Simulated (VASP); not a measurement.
# In2SbN3 (I4mm) in VASP: relaxation of cell and atoms with PBE

Aim: the relaxation of cell and atoms of In2SbN3 with PBE.

Program: VASP 6.6.1. These are calculated values, not measurements. Logs are shortened: lines on timing, memory, paths and dates and some standing lists are left out, and cuts for length are marked.

## (1) The cell of the first run

The structure is tetragonal, space group I4mm (No. 107). Conventional cell: a = 5.081 Å, b = 5.081 Å, c = 10.341 Å, α = 90.00°, β = 90.00°, γ = 90.00°. In (site symmetry 2mm) has 1 N at 1.73 Å within 2.3 Å. Within 3.5 Å of Sb (site symmetry 4mm) lie 5 N at 2.65 to 3.07 Å and 4 In at 2.72 Å. N (site symmetry 2mm) has 1 In at 1.73 Å within 2.3 Å. N (site symmetry 4mm) has 4 In at 2.78 Å and 1 Sb at 3.07 Å and 8 N at 3.43 to 3.82 Å within 3.9 Å.

The cell was generated, and may not be a known phase.

## (2) Relaxation of cell and atoms, PBE

File INCAR:

```
PREC = Accurate ; ENCUT = 600
EDIFF = 1E-7 ; ISMEAR = 0
SIGMA = 0.15 ; LREAL = False
LASPH = True ; NELM = 120
ALGO = Normal ; ISIF = 3
LWAVE = False ; LCHARG = False
GGA = PE ; IBRION = 2
NSW = 36 ; EDIFFG = -0.08
GGA_COMPAT = False ; NELMIN = 4
```

File KPOINTS:

```
Automatic mesh
0
Gamma
  3 3 3
```

File POSCAR:

```
In2SbN3
1.0
   -2.5403226200      2.5403226200      5.1702841700
    2.5403226200     -2.5403226200      5.1702841700
    2.5403226200      2.5403226200     -5.1702841700
In Sb N
2 1 3
Direct
    0.8170524500      0.3170524500      0.5000000000
    0.3170524500      0.8170524500      0.5000000000
    0.9106386000      0.9106386000      0.0000000000
    0.9841498400      0.4841498400      0.5000000000
    0.4841498400      0.9841498400      0.5000000000
    0.2077104100      0.2077104100      0.0000000000
```

Potentials or basis: VASP PAW PBE potentials, release 64 (In_d, Sb, N).

On the command line:

```bash
$ cat potpaw_PBE.64/In_d/POTCAR potpaw_PBE.64/Sb/POTCAR potpaw_PBE.64/N/POTCAR > POTCAR
$ mpirun -np 1 vasp_std > vasp.out
```

OUTCAR:

```text
PREC = Accurate
   ENCUT = 600
   EDIFF = 1E-7
   ISMEAR = 0
   LREAL = False
   LASPH = True
   NELM = 120
   ISIF = 3
   GGA = PE
   IBRION = 2
   NSW = 36
   EDIFFG = -0.08
   NELMIN = 4

 ion  position               nearest neighbor table
   1  0.817  0.317  0.500-   4 1.73   3 2.72   3 2.72   6 2.78   6 2.78   2 3.59   2 3.59   2 3.59
                             2 3.59
   2  0.317  0.817  0.500-   5 1.73   3 2.72   3 2.72   6 2.78   6 2.78   1 3.59   1 3.59   1 3.59
                             1 3.59
   3  0.911  0.911  0.000-   5 2.65   4 2.65   4 2.65   5 2.65   1 2.72   2 2.72   1 2.72   2 2.72

   4  0.984  0.484  0.500-   1 1.73   3 2.65   3 2.65
   5  0.484  0.984  0.500-   2 1.73   3 2.65   3 2.65
   6  0.208  0.208  0.000-   1 2.78   2 2.78   1 2.78   2 2.78

  LATTYP: Found a body centered tetragonal cell.
 ALAT       =     5.0806452400
 C/A-ratio  =     2.0352864354

  Lattice vectors:

 A1 = (  -2.5403226200,   2.5403226200,   5.1702841700)
 A2 = (   2.5403226200,  -2.5403226200,   5.1702841700)
 A3 = (   2.5403226200,   2.5403226200,  -5.1702841700)

Analysis of symmetry for initial positions (statically):
=====================================================================
 Subroutine PRICEL returns:
 Original cell was already a primitive cell.

 Routine SETGRP: Setting up the symmetry group for a
 body centered tetragonal supercell.

 Subroutine GETGRP returns: Found  8 space group operations
 (whereof  8 operations were pure point group operations)
 out of a pool of 16 trial point group operations.

The static configuration has the point symmetry C_4v.

Analysis of symmetry for dynamics (positions and initial velocities):
=====================================================================
 Subroutine PRICEL returns:
 Original cell was already a primitive cell.

 Routine SETGRP: Setting up the symmetry group for a
 body centered tetragonal supercell.

 Subroutine GETGRP returns: Found  8 space group operations
 (whereof  8 operations were pure point group operations)
 out of a pool of 16 trial point group operations.

The dynamic configuration has the point symmetry C_4v.

 Subroutine INISYM returns: Found  8 space group operations
 (whereof  8 operations are pure point group operations),
 and found     1 'primitive' translations

[... 75 lines left out ...]
   ISTART =      0    job   : 0-new  1-cont  2-samecut
   ICHARG =      2    charge: 1-file 2-atom 10-const
   ISPIN  =      1    spin polarized calculation?
   LNONCOLLINEAR =      F non collinear calculations
   LSORBIT =      F    spin-orbit coupling
   LASPH  =      T    aspherical Exc in radial PAW
   ENCUT  =  600.0 eV  44.10 Ry    6.64 a.u.  12.57 12.57 12.57*2*pi/ulx,y,z
   NELM   =    120;   NELMIN=  4; NELMDL= -5     # of ELM steps
   EDIFF  = 0.1E-06   stopping-criterion for ELM
   LREAL  =      F    real-space projection
   EDIFFG = -.8E-01   stopping-criterion for IOM
   NSW    =     36    number of steps for IOM
   IBRION =      2    ionic relax: 0-MD 1-quasi-New 2-CG
   NFREE  =      1    steps in history (QN), initial steepest desc. (CG)
   ISIF   =      3    stress and relaxation
   ISYM   =      2    0-nonsym 1-usesym 2-fastsym
   POTIM  = 0.5000    time-step for ionic-motion
   TEBEG  =    0.0;   TEEND  =   0.0 temperature during run
   PSTRESS=    0.0 pullay stress
   NELECT =      46.0000    total number of electrons
   NUPDOWN=      -1.0000    fix difference up-down
   EMIN   =  10.00;   EMAX   =-10.00  energy-range for DOS
   EFERMI =   0.00;   METHOD = LEGACY
   ISMEAR =     0;   SIGMA  =   0.15  broadening in eV -4-tet -1-fermi 0-gaus
   EFERMI_NEDOS =   21; number of points for ismear=-14 and -15
   IALGO  =     38    algorithm
   IMIX   =      4    mixing-type and parameters
     AMIX     =   0.40;   BMIX     =  1.00
     AMIX_MAG =   1.60;   BMIX_MAG =  1.00
  volume/ion in A,a.u.               =      22.24       150.11
  Fermi-wavevector in a.u.,A,eV,Ry     =   1.147828  2.169080 17.925792  1.317509
  Thomas-Fermi vector in A             =   2.284506
   LORBIT       =      0    0 simple, 1 ext, 2 COOP (PROOUT), +10 PAW based schemes
   GGA     = PE    functional components
   LHFCALC =     F    Hartree Fock is set to
   AEXX    =    0.0000 exact exchange contribution
   IVDW    =     0    specifies the selected vdW correction
   LEPSILON=     F    determine dielectric tensor
   LRPA    =     F    only Hartree local field effects (RPA)
 conjugate gradient relaxation of ions
 non-spin polarized calculation
 Gauss-broadening in eV      SIGMA  =   0.15
  energy-cutoff  :      600.00
  volume of cell :      133.46
 maximum number of plane-waves:      4484
 NGX is ok and might be reduce to    50

--------------------------------------- Ionic step        1  -------------------------------------------

 number of electron      46.0000003 magnetization

 Free energy of the ion-electron system (eV)
  ---------------------------------------------------
  ext. energy  EPLUGINS =         0.00000000
  ---------------------------------------------------
  free energy    TOTEN  =       -18.73572153 eV

  energy without entropy =      -18.69029455  energy(sigma->0) =      -18.71300804

------------------------ aborting loop because EDIFF is reached ----------------------------------------

  FORCE on cell =-STRESS in cart. coord.  units (eV):
  Direction    XX          YY          ZZ          XY          YZ          ZX
  --------------------------------------------------------------------------------------
  -------------------------------------------------------------------------------------
  Total        2.0114033      2.0114033     28.0015613      0.0000000      0.0000000      0.0000000
  in kB       24.1466893     24.1466893    336.1558508      0.0000000      0.0000000      0.0000000
  external PRESSURE =     128.1497431 kB  Pullay stress =       0.0000000 kB
[... 665 lines left out ...]
     26      13.9803      0.00000
     27      13.9803      0.00000

[... ionic steps 4 to 26 ...]

--------------------------------------- Ionic step       27  -------------------------------------------

 number of electron      46.0000002 magnetization

------------------------ aborting loop because EDIFF is reached ----------------------------------------
[... 75 lines left out ...]
--------------------------------------- Ionic step       29  -------------------------------------------

 number of electron      46.0000002 magnetization

 Free energy of the ion-electron system (eV)
  ---------------------------------------------------
  ext. energy  EPLUGINS =         0.00000000
  ---------------------------------------------------
  free energy    TOTEN  =       -29.14133466 eV

  energy without entropy =      -29.12785978  energy(sigma->0) =      -29.13459722

 E-fermi :   7.4923     XC(G=0): -10.7030

 val. band max:        7.3675245469   @ k =   0.3333   0.3333   0.0000
 cond. band min:       7.9047705977   @ k =  -0.3333   0.3333   0.0000
 fundamental gap:      0.5372460508
 Fermi energy:         7.4922798699
[... 211 lines left out ...]
  FREE ENERGIE OF THE ION-ELECTRON SYSTEM (eV)
  ---------------------------------------------------
  free  energy   TOTEN  =       -29.1413346643 eV

  energy  without entropy=      -29.1278597795  energy(sigma->0) =      -29.13459722

 reached required accuracy - stopping structural energy minimisation
```

Wall time 21 min (1 thread of Intel Xeon (Emerald Rapids), shared host); peak memory 0.39 GiB.

What came out:

- Free energy: -29.1413 eV
- Relaxed volume: 15.80 Å³/atom
- Relaxed cell: a = 5.466 Å, b = 5.466 Å, c = 5.466 Å, α = 129.50°, β = 129.50°, γ = 74.22°
- Space group after relaxing (to 0.1 Å): I4mm (No. 107)
- Energy gained by relaxing: 1734.3 meV/atom
- Ionic steps: 29
- Pressure after relaxing: 0.5 GPa
- Largest force after relaxing: 0.056 eV/Å
- Band gap on the k mesh: zero (bands 23 and 24 overlap by 0.14 eV)

Forces in eV/Å, atoms in the order of the input:
```
In   0.000  0.000  0.018
In   0.000  0.000  0.018
Sb   0.000  0.000  0.043
N    0.000  0.000 -0.056
N    0.000  0.000 -0.056
N    0.000  0.000  0.033
```

Stress tensor (GPa, compression positive):
```
0.42 0.00 0.00
0.00 0.42 0.00
0.00 0.00 0.58
```

The path:
| step | energy change (eV) | largest force (eV/Å) | pressure (GPa) | volume (Å³) |
| --- | --- | --- | --- | --- |
| 1 | 0.0000 | 12.3494 | 12.81 | 133.46 |
| 2 | -2.3341 | 2.6199 | -13.45 | 168.84 |
| 3 | -2.4783 | 2.6795 | -13.44 | 166.17 |
| 4 | -2.6282 | 2.7578 | -13.38 | 163.61 |
| 5 | -3.6441 | 3.6932 | -11.31 | 148.35 |
| 6 | -3.8204 | 4.4782 | -7.25 | 140.86 |
| 7 | -3.8425 | 4.1619 | -9.27 | 143.58 |
| 8 | -3.8522 | 4.2728 | -8.63 | 142.59 |
| 9 | -6.1289 | 4.8047 | -8.74 | 123.74 |
| 10 | -8.1885 | 0.8790 | 37.94 | 77.21 |
| 11 | -8.6129 | 4.8996 | -2.32 | 100.58 |
| 12 | -9.3262 | 3.5706 | 9.31 | 88.38 |
| 13 | -9.5925 | 5.2188 | 11.03 | 89.15 |
| 14 | -9.9644 | 0.3627 | 7.79 | 88.86 |
| 15 | -10.1345 | 0.4165 | -3.25 | 97.57 |
| 16 | -10.1504 | 0.2365 | -1.13 | 95.37 |
| 17 | -10.2071 | 0.4508 | -0.52 | 95.04 |
| 18 | -10.2317 | 1.7641 | 1.10 | 94.43 |
| 19 | -10.2339 | 1.2995 | 0.51 | 94.62 |
| 20 | -10.2629 | 1.2940 | 0.50 | 94.61 |
| 21 | -10.3364 | 1.2771 | 0.95 | 94.51 |
| 22 | -10.2935 | 1.2127 | 4.34 | 94.09 |
| 23 | -10.3572 | 1.3067 | 1.87 | 94.40 |
| 24 | -10.3989 | 0.4779 | 0.27 | 95.15 |
| 25 | -10.4035 | 0.1402 | -0.44 | 95.51 |
| 26 | -10.4035 | 0.1596 | -0.40 | 95.49 |
| 27 | -10.4046 | 0.1309 | -0.21 | 95.34 |
| 28 | -10.4055 | 0.0980 | 0.01 | 95.16 |
| 29 | -10.4056 | 0.0558 | 0.47 | 94.81 |

Final structure:
```yaml
crystal:
  lattice:
    - [-2.33179, 2.33179, 4.35907]
    - [2.33179, -2.33179, 4.35907]
    - [2.33179, 2.33179, -4.35907]
  atoms:
    - { symbol: In, position: [0.75042, 0.25042, 0.50000] }
    - { symbol: In, position: [0.25042, 0.75042, 0.50000] }
    - { symbol: Sb, position: [0.98776, 0.98776, 0.00000] }
    - { symbol: N, position: [0.00369, 0.50369, 0.50000] }
    - { symbol: N, position: [0.50369, 0.00369, 0.50000] }
    - { symbol: N, position: [0.22478, 0.22478, 0.00000] }
```

Caveat: the k points lie up to 0.51 Å⁻¹ apart in the final cell; the volume moved by over 15 % at a fixed basis, so the end points are rough; semilocal functionals underestimate gaps, and a narrow one can read as zero; spin-orbit coupling is left out, which moves the levels of the heavy elements; the relaxation stopped at a loose force limit of 0.08 eV/Å, so its end isn't a converged minimum.

The gap in the log of VASP goes by the Fermi energy; the results here count the filled bands.